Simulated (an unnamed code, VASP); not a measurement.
## AlGa2N3: VASP beside the unnamed code

Contents of INCAR:

```
SYSTEM = AlGa2N3
ALGO     = Normal         ! electronic algorithm
EDIFF    = 1E-6           ! SCF threshold, eV
EDIFFG   = -0.04          ! ionic threshold
ENCUT    = 600            ! plane-wave cutoff, eV
GGA      = PE             ! functional
IBRION   = 2              ! ionic algorithm
ISIF     = 3              ! what is computed and relaxed
ISMEAR   = 0              ! smearing method
LASPH    = .True.         ! aspherical terms in the spheres
LCHARG   = .False.        ! write CHGCAR
LREAL    = .False.        ! projectors in reciprocal space
LWAVE    = .False.        ! write WAVECAR
NELM     = 60             ! most SCF steps
NSW      = 90             ! ionic steps
PREC     = Accurate       ! precision mode
SIGMA    = 0.1            ! smearing width, eV
```

File KPOINTS:

```
k-points
0
Gamma
  6 6 2
  0 0 0
```

File POSCAR:

```
AlGa2N3
1.0
    3.4026705300      0.0000000000      0.0000000000
   -1.7013352700      2.9467991200      0.0000000000
    0.0000000000      0.0000000000      8.3348065700
Al Ga N
1 2 3
Direct
    0.0000000000      0.0000000000      0.0000000000
    0.3333333300      0.6666666700      0.6666666700
    0.6666666700      0.3333333300      0.3333333300
    0.6666666700      0.3333333300      0.8333333300
    0.0000000000      0.0000000000      0.5000000000
    0.3333333300      0.6666666700      0.1666666700
```

Input for the unnamed code:

```yaml
crystal:
  lattice:
    - [3.40267053, 0.0, 0.0]
    - [-1.70133527, 2.94679912, 0.0]
    - [0.0, 0.0, 8.33480657]
  atoms:
    - { symbol: Al, position: [0.0, 0.0, 0.0] }
    - { symbol: Ga, position: [0.33333333, 0.66666667, 0.66666667] }
    - { symbol: Ga, position: [0.66666667, 0.33333333, 0.33333333] }
    - { symbol: "N", position: [0.66666667, 0.33333333, 0.83333333] }
    - { symbol: "N", position: [0.0, 0.0, 0.5] }
    - { symbol: "N", position: [0.33333333, 0.66666667, 0.16666667] }
basis:
  ecutwfc: 420
kpoints:
  mp_grid: { grid: [6, 6, 2] }
hamiltonian:
  xc: pbe
scf:
  occupations: { method: gaussian, width: 0.1 }
  lower_state_search: "off"
output:
  forces: true
  stress: true
  eigenvalues: true
relax:
  adjacent_minimum: "off"
  f_tol: 0.04
  max_steps: 70
  cell: { stress_tol: 0.4 }
```

Alike in both runs: task relaxation of cell and atoms; functional PBE; k mesh 6 × 6 × 2; occupations gaussian, width 0.1 eV; no spin polarisation.

```csv
,VASP,unnamed code
version,VASP 6.6.1,unnamed code
potentials or method,"VASP PAW PBE potentials, release 64 (Al, Ga_d, N), cutoff 600 eV","scalar-relativistic, plane waves, PAW"
valence electrons in the cell,44,44
```

```tsv
	VASP	unnamed code	unnamed code less VASP
gap on the k mesh at the Fermi level, each at its own relaxed structure (eV)	1.46	1.49	+0.032
relaxed volume (Å³/atom)	9.31	9.29	-0.020
relaxed length of the cell vector where the two differ most in proportion (Å)	2.974	2.972	-0.0023
```

Noted on VASP's run: the volume moved by over 15 %.

Time and hardware:

|  | VASP | unnamed code |
| --- | --- | --- |
| wall time | not given | 19 s |
| run on | 1 core | 1 thread |
| processor | AMD EPYC 9R45 (Zen 5) | Intel Xeon Platinum 8488C (Sapphire Rapids) |
| launch command | `mpirun -np 1 vasp_std > vasp.out` | `dft run input.yaml --threads 1 --pin off --max-ram 2560MiB --backend cpu --events-out ev --progress --plain --runs-dir out` |

Each time is that of a single run on a host shared with other jobs, which can slow it. The unnamed code's time covers its whole relaxation, of 10 steps. The unnamed code was a development build. These times show the scale of the cost.
